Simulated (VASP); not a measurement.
# AlGa3N4 (Cmm2) in VASP: further runs

AlGa3N4 is run at these levels: r2SCAN; tasks: single point.

All numbers are computed with VASP 6.6.1; they aren't measurements. Logs are shortened: lines on timing, memory, paths and dates and some standing lists are left out, and cuts for length are marked.

## (1) The cell of the first run

Symmetry: Cmm2, No. 35, orthorhombic system. Conventional cell: a = 6.315 Å, b = 6.315 Å, c = 13.431 Å, α = 90.00°, β = 90.00°, γ = 90.00°. Al (site symmetry mm2) has 4 N at 1.89 Å within 2.5 Å. Al (site symmetry mm2) has 4 N at 1.89 Å within 2.5 Å. Within 2.6 Å of Ga (site symmetry 2) lie 2 N at 1.95 Å. Ga (site symmetry 2) has 4 N at 1.95 Å within 2.6 Å. Ga (site symmetry mm2) has 4 N at 1.95 Å within 2.6 Å. Within 2.6 Å of Ga (site symmetry mm2) lie 4 N at 1.95 Å. Within 2.5 Å of N (site symmetry m) lie 1 Al at 1.89 Å and 3 Ga at 1.95 Å. N (site symmetry m) has 1 Al at 1.89 Å and 3 Ga at 1.95 Å within 2.5 Å.

## (2) Single point, r2SCAN (the distance across one plane changed)

The input, POSCAR:

```
AlGa3N4
1.0
    0.0000000000     -4.4653444451      0.0000000000
    0.0000000000      0.0000000000     -4.4653444451
   13.4306888901      0.0000000000      0.0000000000
Al Ga N
2 6 8
Direct
    0.0000000000      0.0000000000      0.5411666678
    0.0000000000      0.0000000000      0.2086934431
    0.5000000000      0.0000000000      0.0424568308
    0.5000000000      0.0000000000      0.3749300555
    0.0000000000      0.5000000000      0.0424568308
    0.0000000000      0.5000000000      0.3749300555
    0.5000000000      0.5000000000      0.5411666678
    0.5000000000      0.5000000000      0.2086934431
    0.2446489449      0.7553510551      0.1273542195
    0.2446489449      0.7553510551      0.4598274442
    0.7553510551      0.2446489449      0.1273542195
    0.7553510551      0.2446489449      0.4598274442
    0.2446489449      0.2446489449      0.6225058915
    0.2446489449      0.2446489449      0.2900326668
    0.7553510551      0.7553510551      0.6225058915
    0.7553510551      0.7553510551      0.2900326668
```

The input, INCAR.step1:

```
ALGO = Normal
EDIFF = 1E-4
ENCUT = 520
GGA = PE
ISMEAR = 0
LASPH = T
LCHARG = F
LREAL = Auto
LWAVE = T
NBANDS = 76
NELM = 100
PREC = Accurate
SIGMA = 0.05
```

The input, INCAR.step2:

```
ALGO = Normal
EDIFF = 1E-6
ENCUT = 520
ISIF = 2
ISMEAR = 0
ISTART = 1
LASPH = T
LCHARG = F
LMIXTAU = T
LREAL = Auto
LWAVE = F
METAGGA = R2SCAN
NBANDS = 76
NELM = 100
PREC = Accurate
SIGMA = 0.05
```

The input, KPOINTS:

```
k-points
0
Gamma
  5 5 3
```

Potentials or basis: VASP PAW PBE potentials, release 64 (Al, Ga_d, N).

The run is started by

```sh
cat potpaw_PBE.64/Al/POTCAR potpaw_PBE.64/Ga_d/POTCAR potpaw_PBE.64/N/POTCAR > POTCAR
cp INCAR.step1 INCAR
mpirun -np 1 vasp_std > vasp.out
cp INCAR.step2 INCAR
mpirun -np 1 vasp_std > vasp.out
```

OUTCAR:

```text
EDIFF = 1E-6
   ENCUT = 520
   ISIF = 2
   ISMEAR = 0
   ISTART = 1
   LASPH = T
   LREAL = Auto
   METAGGA = R2SCAN
   NELM = 100
   PREC = Accurate

 ion  position               nearest neighbor table
   1  0.000  0.000  0.541-  10 1.89  12 1.89  13 1.89  15 1.89
   2  0.000  0.000  0.209-   9 1.89  11 1.89  14 1.89  16 1.89
   3  0.500  0.000  0.042-   9 1.95  11 1.95
   4  0.500  0.000  0.375-  10 1.95  12 1.95  14 1.95  16 1.95
   5  0.000  0.500  0.042-   9 1.95  11 1.95
   6  0.000  0.500  0.375-  10 1.95  12 1.95  14 1.95  16 1.95
   7  0.500  0.500  0.541-  10 1.95  12 1.95  13 1.95  15 1.95
   8  0.500  0.500  0.209-   9 1.95  11 1.95  14 1.95  16 1.95
   9  0.245  0.755  0.127-   2 1.89   8 1.95   5 1.95   3 1.95
  10  0.245  0.755  0.460-   1 1.89   7 1.95   6 1.95   4 1.95
  11  0.755  0.245  0.127-   2 1.89   8 1.95   5 1.95   3 1.95
  12  0.755  0.245  0.460-   1 1.89   7 1.95   6 1.95   4 1.95
  13  0.245  0.245  0.623-   1 1.89   7 1.95
  14  0.245  0.245  0.290-   2 1.89   4 1.95   6 1.95   8 1.95
  15  0.755  0.755  0.623-   1 1.89   7 1.95
  16  0.755  0.755  0.290-   2 1.89   4 1.95   6 1.95   8 1.95

  LATTYP: Found a simple tetragonal cell.
 ALAT       =     4.4653444451
 C/A-ratio  =     3.0077610037

  Lattice vectors:

 A1 = (   0.0000000000,  -4.4653444451,   0.0000000000)
 A2 = (   0.0000000000,   0.0000000000,  -4.4653444451)
 A3 = (  13.4306888901,   0.0000000000,   0.0000000000)

Analysis of symmetry for initial positions (statically):
=====================================================================
 Subroutine PRICEL returns:
 Original cell was already a primitive cell.

 Routine SETGRP: Setting up the symmetry group for a
 simple tetragonal supercell.

 Subroutine GETGRP returns: Found  4 space group operations
 (whereof  4 operations were pure point group operations)
 out of a pool of 16 trial point group operations.

The static configuration has the point symmetry C_2v.

Analysis of symmetry for dynamics (positions and initial velocities):
=====================================================================
 Subroutine PRICEL returns:
 Original cell was already a primitive cell.

 Routine SETGRP: Setting up the symmetry group for a
 simple tetragonal supercell.

 Subroutine GETGRP returns: Found  4 space group operations
 (whereof  4 operations were pure point group operations)
[... 126 lines left out ...]
   NSW    =      0    number of steps for IOM
   IBRION =     -1    ionic relax: 0-MD 1-quasi-New 2-CG
   NFREE  =      0    steps in history (QN), initial steepest desc. (CG)
   ISIF   =      2    stress and relaxation
   ISYM   =      2    0-nonsym 1-usesym 2-fastsym
   POTIM  = 0.5000    time-step for ionic-motion
   TEBEG  =    0.0;   TEEND  =   0.0 temperature during run
   PSTRESS=    0.0 pullay stress
   NELECT =     124.0000    total number of electrons
   NUPDOWN=      -1.0000    fix difference up-down
   EMIN   =  10.00;   EMAX   =-10.00  energy-range for DOS
   EFERMI =   0.00;   METHOD = LEGACY
   ISMEAR =     0;   SIGMA  =   0.05  broadening in eV -4-tet -1-fermi 0-gaus
   EFERMI_NEDOS =   21; number of points for ismear=-14 and -15
   IALGO  =     38    algorithm
   IMIX   =      4    mixing-type and parameters
     AMIX     =   0.40;   BMIX     =  1.00
     AMIX_MAG =   1.60;   BMIX_MAG =  1.00
  volume/ion in A,a.u.               =      16.74       112.95
  Fermi-wavevector in a.u.,A,eV,Ry     =   1.266522  2.393379 21.824797  1.604077
  Thomas-Fermi vector in A             =   2.399718
   LORBIT       =      0    0 simple, 1 ext, 2 COOP (PROOUT), +10 PAW based schemes
   METAGGA = R2SCAN    functional components
   LHFCALC =     F    Hartree Fock is set to
   AEXX    =    0.0000 exact exchange contribution
   IVDW    =     0    specifies the selected vdW correction
   LEPSILON=     F    determine dielectric tensor
   LRPA    =     F    only Hartree local field effects (RPA)
 non-spin polarized calculation
 Gauss-broadening in eV      SIGMA  =   0.05
  energy-cutoff  :      520.00
  volume of cell :      267.80
 maximum number of plane-waves:      7258
 NGX is ok and might be reduce to    36

 number of electron     123.9999955 magnetization

 Free energy of the ion-electron system (eV)
  ---------------------------------------------------
  ext. energy  EPLUGINS =         0.00000000
  ---------------------------------------------------
  free energy    TOTEN  =      -157.54903432 eV

  energy without entropy =     -157.54081978  energy(sigma->0) =     -157.54492705

 E-fermi :   1.7864     XC(G=0):  -9.4058

 val. band max:        1.7617344701   @ k =   0.4000   0.2000   0.0000
 cond. band min:       1.8155873714   @ k =  -0.2000   0.2000   0.0000
 fundamental gap:      0.0538529012
 Fermi energy:         1.7864026209

 k-point     1 :       0.0000    0.0000    0.0000
  band No.  band energies     occupation
      1     -15.7000      2.00000
      2     -14.9437      2.00000
      3     -14.8024      2.00000
      4     -14.3958      2.00000
      5     -14.3947      2.00000
      6     -13.9243      2.00000
[... 1375 lines left out ...]
     73       9.0413      0.00000
     74       9.1412      0.00000
 [bands above 74 left out]

------------------------ aborting loop because EDIFF is reached ----------------------------------------

  FORCE on cell =-STRESS in cart. coord.  units (eV):
  Direction    XX          YY          ZZ          XY          YZ          ZX
  --------------------------------------------------------------------------------------
  -------------------------------------------------------------------------------------
  Total       -0.5475924     -1.3819524     -1.3819524      0.0000000      3.1400622      0.0000000
  in kB       -3.2761195     -8.2679047     -8.2679047      0.0000000     18.7862725      0.0000000
  external PRESSURE =      -6.6039763 kB  Pullay stress =       0.0000000 kB

 VOLUME and BASIS-vectors are now :
 -----------------------------------------------------------------------------
  energy-cutoff  :      520.00
  volume of cell :      267.80
      direct lattice vectors                 reciprocal lattice vectors
     0.000000000 -4.465344445  0.000000000     0.000000000 -0.223946890  0.000000000
     0.000000000  0.000000000 -4.465344445     0.000000000  0.000000000 -0.223946890
    13.430688890  0.000000000  0.000000000     0.074456345  0.000000000  0.000000000

 POSITION                                       TOTAL-FORCE (eV/Angst)
 -----------------------------------------------------------------------------------
      7.26824      0.00000      0.00000         1.585322      0.000000     -0.000000
      2.80290      0.00000      0.00000         0.618542      0.000000     -0.000000
      0.57022     -2.23267      0.00000        -0.754275      0.000000     -0.000000
      5.03557     -2.23267      0.00000         0.658124      0.000000     -0.000000
      0.57022      0.00000     -2.23267        -0.754275      0.000000     -0.000000
      5.03557      0.00000     -2.23267         0.658124      0.000000     -0.000000
[... 8 lines left out ...]
      8.36068     -3.37290     -3.37290        -1.389166      0.169594      0.169594
      3.89534     -3.37290     -3.37290        -0.593041     -0.054144     -0.054144
 -----------------------------------------------------------------------------------
    total drift:                               -0.017141      0.000000      0.000000

  FREE ENERGIE OF THE ION-ELECTRON SYSTEM (eV)
  ---------------------------------------------------
  free  energy   TOTEN  =      -157.5490343183 eV

  energy  without entropy=     -157.5408197798  energy(sigma->0) =     -157.54492705
```

OUTCAR.step1:

```text
EDIFF = 1E-4
   ENCUT = 520
   GGA = PE
   ISMEAR = 0
[... 1648 lines left out ...]
      0.57022      0.00000     -2.23267        -1.026938     -0.000000      0.000000
      5.03557      0.00000     -2.23267         0.605969     -0.000000      0.000000
[... 8 lines left out ...]
      8.36068     -3.37290     -3.37290        -1.206642      0.143939      0.143939
      3.89534     -3.37290     -3.37290        -0.558090     -0.067301     -0.067301
 -----------------------------------------------------------------------------------
    total drift:                                0.005357      0.000000      0.000000

  FREE ENERGIE OF THE ION-ELECTRON SYSTEM (eV)
  ---------------------------------------------------
  free  energy   TOTEN  =       -91.7090920728 eV

  energy  without entropy=      -91.6975244583  energy(sigma->0) =      -91.70330827
```

Wall time 23 min (1 thread of AMD EPYC 9R45 (Zen 5), shared host); peak memory 0.48 GiB.

Results:

```yaml
Free_energy: -157.5490 eV
Pressure: -0.7 GPa
Largest_force: 2.179 eV/Å
Band_gap_on_the_k_mesh: 0.05 eV (least direct gap 0.09 eV)
```

Forces on the atoms (eV/Å):
```
Al   1.585  0.000  0.000
Al   0.619  0.000  0.000
Ga  -0.754  0.000  0.000
Ga   0.658  0.000  0.000
Ga  -0.754  0.000  0.000
Ga   0.658  0.000  0.000
Ga   2.179  0.000  0.000
Ga   0.621  0.000  0.000
N    0.341  0.193 -0.193
N   -0.764  0.110 -0.110
N    0.341 -0.193  0.193
N   -0.764 -0.110  0.110
N   -1.389 -0.170 -0.170
N   -0.593  0.054  0.054
N   -1.389  0.170  0.170
N   -0.593 -0.054 -0.054
```

Stress tensor (GPa, compression positive):
```
-0.33  0.00  0.00
 0.00 -0.83  1.88
 0.00  1.88 -0.83
```

Caveat: the cell differs from its parent crystal (the distance across one plane changed); semilocal functionals underestimate gaps, and a narrow one can read as zero; the PAW data sets were made with another functional, which shifts forces and pressure a little.

## (3) Single point, r2SCAN (the distance across one plane changed)

The input, POSCAR:

```
AlGa3N4
1.0
    0.0000000000     -4.4653444451      0.0000000000
    0.0000000000      0.0000000000     -4.4653444451
   14.9306888901      0.0000000000      0.0000000000
Al Ga N
2 6 8
Direct
    0.0000000000      0.0000000000      0.4867987811
    0.0000000000      0.0000000000      0.1877272193
    0.5000000000      0.0000000000      0.0381914384
    0.5000000000      0.0000000000      0.3372630002
    0.0000000000      0.5000000000      0.0381914384
    0.0000000000      0.5000000000      0.3372630002
    0.5000000000      0.5000000000      0.4867987811
    0.5000000000      0.5000000000      0.1877272193
    0.2446489449      0.7553510551      0.1145596773
    0.2446489449      0.7553510551      0.4136312391
    0.7553510551      0.2446489449      0.1145596773
    0.7553510551      0.2446489449      0.4136312391
    0.2446489449      0.2446489449      0.5599663232
    0.2446489449      0.2446489449      0.2608947614
    0.7553510551      0.7553510551      0.5599663232
    0.7553510551      0.7553510551      0.2608947614
```

The input, INCAR.step1:

```
SYSTEM = AlGa3N4
PREC = Accurate
ENCUT = 520
ISMEAR = 0
SIGMA = 0.05
LREAL = Auto
LASPH = .TRUE.
NELM = 60
NBANDS = 76
GGA = PE
ALGO = Normal
EDIFF = 1E-4
LWAVE = .TRUE.
LCHARG = .FALSE.
```

The input, INCAR.step2:

```
SYSTEM = AlGa3N4
PREC = Accurate
ENCUT = 520
EDIFF = 1E-6
ISMEAR = 0
SIGMA = 0.05
LREAL = Auto
LASPH = .TRUE.
NELM = 60
ALGO = Normal
ISIF = 2
LWAVE = .FALSE.
LCHARG = .FALSE.
METAGGA = R2SCAN
LMIXTAU = .TRUE.
NBANDS = 76
ISTART = 1
```

The input, KPOINTS:

```
regular mesh
0
G
  5 5 3
  0 0 0
```

Potentials or basis: VASP PAW PBE potentials, release 64 (Al, Ga_d, N).

The run is started by

```sh
cat potpaw_PBE.64/Al/POTCAR potpaw_PBE.64/Ga_d/POTCAR potpaw_PBE.64/N/POTCAR > POTCAR
cp INCAR.step1 INCAR
mpirun -np 1 vasp_std > vasp.out
cp INCAR.step2 INCAR
mpirun -np 1 vasp_std > vasp.out
```

It took 27 min on 1 thread of AMD EPYC 9R45 (Zen 5), shared host; peak memory 0.52 GiB.

Results (log left out):

```
Free energy            : -157.4905 eV
Pressure               : -0.6 GPa
Largest force          : 2.212 eV/Å
Band gap on the k mesh : 0.05 eV (least direct gap 0.13 eV)
```

Forces on the atoms (eV/Å):
```
Al   1.616  0.000  0.000
Al   0.608  0.000  0.000
Ga  -0.728  0.000  0.000
Ga   0.658  0.000  0.000
Ga  -0.728  0.000  0.000
Ga   0.658  0.000  0.000
Ga   2.212  0.000  0.000
Ga   0.626  0.000  0.000
N    0.339  0.193 -0.193
N   -0.767  0.112 -0.112
N    0.339 -0.193  0.193
N   -0.767 -0.112  0.112
N   -1.439 -0.173 -0.173
N   -0.594  0.054  0.054
N   -1.439  0.173  0.173
N   -0.594 -0.054 -0.054
```

Stress tensor (GPa, compression positive):
```
-0.22  0.00  0.00
 0.00 -0.75  1.71
 0.00  1.71 -0.75
```

Levels at points of the mesh, in eV from the valence-band top:
```csv
k point,band 58,band 59,band 60,band 61,band 62,band 63,band 64,band 65,band 66,band 67
"(0.00, 0.00, 0.00)",-1.14,-0.62,-0.56,-0.29,-0.17,0.23,1.01,1.59,2.61,3.40
```

Caveat: the cell differs from its parent crystal (the distance across one plane changed); semilocal functionals underestimate gaps, and a narrow one can read as zero; the PAW data sets were made with another functional, which shifts forces and pressure a little. A k mesh can miss the band edges.
